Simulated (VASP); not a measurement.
# Pt (I4/mmm) in VASP: single point with LDA

Aim: the single point of Pt with LDA.

Program: VASP 6.6.1. These are calculated values, not measurements. Logs are shortened: lines on timing, memory, paths and dates and some standing lists are left out, and cuts for length are marked.

**1. The cell of the first run**

It takes space group I4/mmm (No. 139, tetragonal). Conventional cell: a = 2.725 Å, b = 2.725 Å, c = 3.947 Å, α = 90.00°, β = 90.00°, γ = 90.00°. Pt (site symmetry 4/mmm) has 12 Pt at 2.73 to 2.76 Å within 3.6 Å.

**2. Single point, LDA, collinear spin**

File INCAR:

```
SYSTEM = Pt
PREC = Accurate
ENCUT = 520
EDIFF = 1E-6
ISMEAR = 0
SIGMA = 0.1
LREAL = .FALSE.
LASPH = .TRUE.
NELM = 150
ALGO = Normal
ISIF = 2
LWAVE = .FALSE.
LCHARG = .FALSE.
ISPIN = 2
MAGMOM = 1 -2
LORBIT = 11
LMAXMIX = 4
NBANDS = 21
```

File KPOINTS:

```
Automatic mesh
0
G
  9 9 17
  0 0 0
```

File POSCAR:

```
Pt
1.0
    3.8540230007      0.0000000000      0.0000549986
    0.0000000000      3.8540230011      0.0000000000
   -1.9269833735      0.0000000000      1.9734956961
Pt
2
Direct
    0.0000000000      0.0000000000      0.0000000000
    0.5000000000      0.5000000000      0.0000000000
```

Potentials or basis: VASP PAW LDA potentials, release 64 (Pt).

Run with:

```
$ cat potpaw_LDA.64/Pt/POTCAR > POTCAR
$ mpirun -np 1 vasp_std > vasp.out
```

OUTCAR:

```text
SYSTEM = Pt
   PREC = Accurate
   ENCUT = 520
   EDIFF = 1E-6
   ISMEAR = 0
   LREAL = .FALSE.
   LASPH = .TRUE.
   NELM = 150
   ISIF = 2
   ISPIN = 2
   LORBIT = 11

 ion  position               nearest neighbor table
   1  0.000  0.000  0.000-   2 2.73   2 2.73   2 2.73   2 2.73   2 2.76   2 2.76   2 2.76   2 2.76

   2  0.500  0.500  0.000-   1 2.73   1 2.73   1 2.73   1 2.73   1 2.76   1 2.76   1 2.76   1 2.76

  LATTYP: Found a simple monoclinic cell.
 ALAT       =     2.7582512910
 B/A-ratio  =     1.3972704422
 C/A-ratio  =     1.0000285148
 COS(beta)  =    -0.0238454910

  Lattice vectors:

 A1 = (  -1.9269833735,   0.0000000000,   1.9734956961)
 A2 = (   0.0000000000,   3.8540230011,   0.0000000000)
 A3 = (  -1.9270396272,   0.0000000000,  -1.9735506947)

Analysis of symmetry for initial positions (statically):
=====================================================================
 Subroutine PRICEL returns following result:

  LATTYP: Found a base centered monoclinic cell.
 ALAT       =     3.8540230011
 B/A-ratio  =     1.0000000000
 C/A-ratio  =     0.7156810663
 COS(beta)  =    -0.6986148133

  Lattice vectors:

 A1 = (   1.9270115003,  -1.9270115005,   0.0000274993)
 A2 = (   1.9270115003,   1.9270115005,   0.0000274993)
 A3 = (  -1.9269833735,   0.0000000000,   1.9734956961)

   2 primitive cells build up your supercell.

 Routine SETGRP: Setting up the symmetry group for a
 simple monoclinic supercell.

 Subroutine GETGRP returns: Found  4 space group operations
 (whereof  4 operations were pure point group operations)
 out of a pool of  4 trial point group operations.

The static configuration has the point symmetry C_2h.

Analysis of symmetry for dynamics (positions and initial velocities):
=====================================================================
 Subroutine PRICEL returns following result:

  LATTYP: Found a base centered monoclinic cell.
 ALAT       =     3.8540230011
 B/A-ratio  =     1.0000000000
 C/A-ratio  =     0.7156810663
 COS(beta)  =    -0.6986148133

  Lattice vectors:

 A1 = (   1.9270115003,  -1.9270115005,   0.0000274993)
 A2 = (   1.9270115003,   1.9270115005,   0.0000274993)
 A3 = (  -1.9269833735,   0.0000000000,   1.9734956961)

   2 primitive cells build up your supercell.

 Routine SETGRP: Setting up the symmetry group for a
 simple monoclinic supercell.

 Subroutine GETGRP returns: Found  4 space group operations
 (whereof  4 operations were pure point group operations)
 out of a pool of  4 trial point group operations.

The dynamic configuration has the point symmetry C_2h.

Analysis of structural, dynamic, and magnetic symmetry:
=====================================================================
 Subroutine PRICEL returns:
 Original cell was already a primitive cell.

 Routine SETGRP: Setting up the symmetry group for a
 simple monoclinic supercell.

 Subroutine GETGRP returns: Found  4 space group operations
 (whereof  4 operations were pure point group operations)
 out of a pool of  4 trial point group operations.

The overall configuration has the point symmetry C_2h.

 Subroutine INISYM returns: Found  4 space group operations
 (whereof  4 operations are pure point group operations),
 and found     1 'primitive' translations

----------------------------------------------------------------------------------------

                                     Primitive cell

  volume of cell :      29.3137

  direct lattice vectors                    reciprocal lattice vectors
     3.854023001  0.000000000  0.000054999     0.259465516  0.000000000  0.253350304
     0.000000000  3.854023001  0.000000000     0.000000000  0.259469131  0.000000000
    -1.926983373  0.000000000  1.973495696    -0.000007231  0.000000000  0.506708005

  length of vectors
     3.854023001  3.854023001  2.758251291     0.362641325  0.259469131  0.506708005

  position of ions in fractional coordinates (direct lattice)
     0.000000000  0.000000000  0.000000000
     0.500000000  0.500000000  0.000000000

  ion indices of the primitive-cell ions
   primitive index   ion index
                 1           1
                 2           2

----------------------------------------------------------------------------------------

 KPOINTS: Automatic mesh

Automatic generation of k-mesh.
 Grid dimensions read from file:
 generate k-points for:    9    9   17

 Generating k-lattice:

  Cartesian coordinates                     Fractional coordinates (reciprocal lattice)
     0.028829502  0.000000000  0.028150034     0.111111111  0.000000000 -0.000000000
     0.000000000  0.028829903  0.000000000     0.000000000  0.111111111  0.000000000
    -0.000000425  0.000000000  0.029806353     0.000000000  0.000000000  0.058823529

  Length of vectors
     0.040293481  0.028829903  0.029806353

  Shift w.r.t. Gamma in fractional coordinates (k-lattice)
     0.000000000  0.000000000  0.000000000

 Subroutine IBZKPT returns following result:
 ===========================================

 Found    385 irreducible k-points:

 Following reciprocal coordinates:
            Coordinates               Weight
  0.000000  0.000000  0.000000      1.000000
  0.111111  0.000000  0.000000      2.000000
  0.222222  0.000000  0.000000      2.000000
  0.333333  0.000000  0.000000      2.000000
  0.444444  0.000000  0.000000      2.000000
  0.000000  0.111111  0.000000      2.000000
[... 16 lines left out ...]
  0.222222  0.444444  0.000000      4.000000
  0.333333  0.444444  0.000000      4.000000
 [... further k-points ...]
   k-points           NKPTS =    385   k-points in BZ     NKDIM =    385   number of bands    NBANDS=     21
   number of dos      NEDOS =    301   number of ions     NIONS =      2
   total plane-waves  NPLWV =  21600
   dimension x,y,z NGX =    30 NGY =   30 NGZ =   24
   dimension x,y,z NGXF=    60 NGYF=   60 NGZF=   48
   ions per type =               2
   NGX,Y,Z   is equivalent  to a cutoff of  12.94, 12.94, 14.47 a.u.
   NGXF,Y,Z  is equivalent  to a cutoff of  25.88, 25.88, 28.93 a.u.
 SYSTEM =  Pt
   PREC   = accura    normal or accurate (medium, high low for compatibility)
   ISTART =      0    job   : 0-new  1-cont  2-samecut
   ICHARG =      2    charge: 1-file 2-atom 10-const
   ISPIN  =      2    spin polarized calculation?
   LNONCOLLINEAR =      F non collinear calculations
   LSORBIT =      F    spin-orbit coupling
   LASPH  =      T    aspherical Exc in radial PAW
   ENCUT  =  520.0 eV  38.22 Ry    6.18 a.u.   7.17  7.17  5.13*2*pi/ulx,y,z
   NELM   =    150;   NELMIN=  2; NELMDL= -5     # of ELM steps
   EDIFF  = 0.1E-05   stopping-criterion for ELM
   LREAL  =      F    real-space projection
[... 7 lines left out ...]
   TEBEG  =    0.0;   TEEND  =   0.0 temperature during run
   PSTRESS=    0.0 pullay stress
   NELECT =      20.0000    total number of electrons
   NUPDOWN=      -1.0000    fix difference up-down
   EMIN   =  10.00;   EMAX   =-10.00  energy-range for DOS
   EFERMI =   0.00;   METHOD = LEGACY
   ISMEAR =     0;   SIGMA  =   0.10  broadening in eV -4-tet -1-fermi 0-gaus
   EFERMI_NEDOS =   21; number of points for ismear=-14 and -15
   IALGO  =     38    algorithm
   IMIX   =      4    mixing-type and parameters
     AMIX     =   0.40;   BMIX     =  1.00
     AMIX_MAG =   1.60;   BMIX_MAG =  1.00
  volume/ion in A,a.u.               =      14.66        98.91
  Fermi-wavevector in a.u.,A,eV,Ry     =   1.441212  2.723496 28.260554  2.077092
  Thomas-Fermi vector in A             =   2.559870
   LORBIT       =     11    0 simple, 1 ext, 2 COOP (PROOUT), +10 PAW based schemes
   GGA     = CA    functional components
   LHFCALC =     F    Hartree Fock is set to
   AEXX    =    0.0000 exact exchange contribution
   IVDW    =     0    specifies the selected vdW correction
   LEPSILON=     F    determine dielectric tensor
   LRPA    =     F    only Hartree local field effects (RPA)
 spin polarized calculation
 Gauss-broadening in eV      SIGMA  =   0.10
  energy-cutoff  :      520.00
  volume of cell :       29.31
 maximum number of plane-waves:       804
 NGX is ok and might be reduce to    30

 number of electron      19.9999997 magnetization      -0.0585125

 number of electron      19.9999997 magnetization       0.0045014

 Free energy of the ion-electron system (eV)
  ---------------------------------------------------
  ext. energy  EPLUGINS =         0.00000000
  ---------------------------------------------------
  free energy    TOTEN  =       -15.01449432 eV

  energy without entropy =      -14.99692202  energy(sigma->0) =      -15.00570817

 E-fermi :  11.7030     XC(G=0): -13.8530

 val. band max:       11.7028830411   @ k =   0.3333   0.3333   0.0588
 cond. band min:      11.7031816623   @ k =  -0.1111   0.3333   0.4706
 fundamental gap:      0.0002986212
 Fermi energy:        11.7030166378

 spin component 1

 k-point     1 :       0.0000    0.0000    0.0000
  band No.  band energies     occupation
      1       1.1339      1.00000
      2       4.2973      1.00000
      3       4.7513      1.00000
      4       7.5129      1.00000
      5       7.8048      1.00000
      6       7.8105      1.00000
[... 13 lines left out ...]
     20      32.1680      0.00000
     21      35.6034      0.00000

 k-point     2 :       0.1111    0.0000    0.0000
  band No.  band energies     occupation
      1       1.4700      1.00000
      2       4.5235      1.00000
      3       4.9821      1.00000
      4       7.4429      1.00000
      5       7.8378      1.00000
      6       7.9691      1.00000
[... 13 lines left out ...]
     20      32.8994      0.00000
     21      35.6365      0.00000

 k-point     3 :       0.2222    0.0000    0.0000
  band No.  band energies     occupation
      1       2.4091      1.00000
      2       4.9988      1.00000
      3       5.7100      1.00000
      4       7.1222      1.00000
      5       8.1565      1.00000
      6       8.2225      1.00000
[... 13 lines left out ...]
     20      33.9413      0.00000
     21      35.4558      0.00000
[... 457 lines left out ...]
 k-point    23 :       0.2222    0.4444    0.0000
  band No.  band energies     occupation
      1       4.0920      1.00000
      2       4.6919      1.00000
      3       6.8342      1.00000
      4       7.1037      1.00000
      5       7.6344      1.00000
      6       7.8776      1.00000
[... 13 lines left out ...]
     20      33.0082      0.00000
     21      37.0836      0.00000

 k-point    24 :       0.3333    0.4444    0.0000
  band No.  band energies     occupation
      1       4.1051      1.00000
      2       4.4309      1.00000
      3       7.4670      1.00000
      4       7.7139      1.00000
      5       7.9492      1.00000
      6       8.0492      1.00000
[... 13 lines left out ...]
     20      32.6813      0.00000
     21      38.0602      0.00000

 [... further k-points ...]

 spin component 2

 k-point     1 :       0.0000    0.0000    0.0000
  band No.  band energies     occupation
      1       1.1345      1.00000
      2       4.2983      1.00000
      3       4.7525      1.00000
      4       7.5142      1.00000
      5       7.8062      1.00000
      6       7.8120      1.00000
[... 13 lines left out ...]
     20      32.1688      0.00000
     21      35.6044      0.00000

 k-point     2 :       0.1111    0.0000    0.0000
  band No.  band energies     occupation
      1       1.4706      1.00000
      2       4.5245      1.00000
      3       4.9833      1.00000
      4       7.4442      1.00000
      5       7.8392      1.00000
      6       7.9706      1.00000
[... 13 lines left out ...]
     20      32.9001      0.00000
     21      35.6374      0.00000

 k-point     3 :       0.2222    0.0000    0.0000
  band No.  band energies     occupation
      1       2.4097      1.00000
      2       4.9999      1.00000
      3       5.7112      1.00000
      4       7.1235      1.00000
      5       8.1579      1.00000
      6       8.2239      1.00000
[... 13 lines left out ...]
     20      33.9419      0.00000
     21      35.4566      0.00000
[... 457 lines left out ...]
 k-point    23 :       0.2222    0.4444    0.0000
  band No.  band energies     occupation
      1       4.0929      1.00000
      2       4.6928      1.00000
      3       6.8354      1.00000
      4       7.1049      1.00000
      5       7.6356      1.00000
      6       7.8789      1.00000
[... 13 lines left out ...]
     20      33.0090      0.00000
     21      37.0843      0.00000

 k-point    24 :       0.3333    0.4444    0.0000
  band No.  band energies     occupation
      1       4.1061      1.00000
      2       4.4319      1.00000
      3       7.4682      1.00000
      4       7.7151      1.00000
      5       7.9505      1.00000
      6       8.0505      1.00000
[... 13 lines left out ...]
     20      32.6822      0.00000
     21      38.0610      0.00000

 [... further k-points ...]

------------------------ aborting loop because EDIFF is reached ----------------------------------------

  FORCE on cell =-STRESS in cart. coord.  units (eV):
  Direction    XX          YY          ZZ          XY          YZ          ZX
  --------------------------------------------------------------------------------------
  -------------------------------------------------------------------------------------
  Total        0.7706598      0.7103038      0.1345599      0.0000000      0.0000000      0.0006689
  in kB       42.1213662     38.8225364      7.3545393      0.0000000      0.0000000      0.0365620
  external PRESSURE =      29.4328140 kB  Pullay stress =       0.0000000 kB

 VOLUME and BASIS-vectors are now :
 -----------------------------------------------------------------------------
  energy-cutoff  :      520.00
  volume of cell :       29.31
      direct lattice vectors                 reciprocal lattice vectors
     3.854023001  0.000000000  0.000054999     0.259465516  0.000000000  0.253350304
     0.000000000  3.854023001  0.000000000     0.000000000  0.259469131  0.000000000
    -1.926983373  0.000000000  1.973495696    -0.000007231  0.000000000  0.506708005

 POSITION                                       TOTAL-FORCE (eV/Angst)
 -----------------------------------------------------------------------------------
      0.00000      0.00000      0.00000         0.000000      0.000000      0.000000
      1.92701      1.92701      0.00003         0.000000      0.000000      0.000000
 -----------------------------------------------------------------------------------
    total drift:                                0.000000      0.000000     -0.000000

  FREE ENERGIE OF THE ION-ELECTRON SYSTEM (eV)
  ---------------------------------------------------
  free  energy   TOTEN  =       -15.0144943179 eV

  energy  without entropy=      -14.9969220201  energy(sigma->0) =      -15.00570817

 total charge

# of ion       s       p       d       tot
------------------------------------------
    1        0.655   0.649   8.078   9.382
    2        0.655   0.649   8.078   9.382
--------------------------------------------------
tot          1.310   1.297  16.156  18.764

 magnetization (x)

# of ion       s       p       d       tot
------------------------------------------
    1       -0.000  -0.000   0.001   0.001
    2        0.000   0.000   0.001   0.001
--------------------------------------------------
tot          0.000  -0.000   0.003   0.003
```

Wall time 5.1 min (1 thread of Intel Xeon Platinum 8488C (Sapphire Rapids), shared host); peak memory 0.4 GiB.

What came out:

- Free energy: -15.0145 eV
- Pressure: 2.9 GPa
- Band gap on the k mesh: zero (filled and empty bands overlap)
- Net moment: 0.00 μB per cell
- Valence electrons inside the program's atomic spheres: Pt 9.38

Stress tensor (GPa, compression positive):
```
4.21 0.00 0.00
0.00 3.88 0.00
0.00 0.00 0.74
```

Caveat: spin-orbit coupling is left out, which moves the levels of the heavy elements.
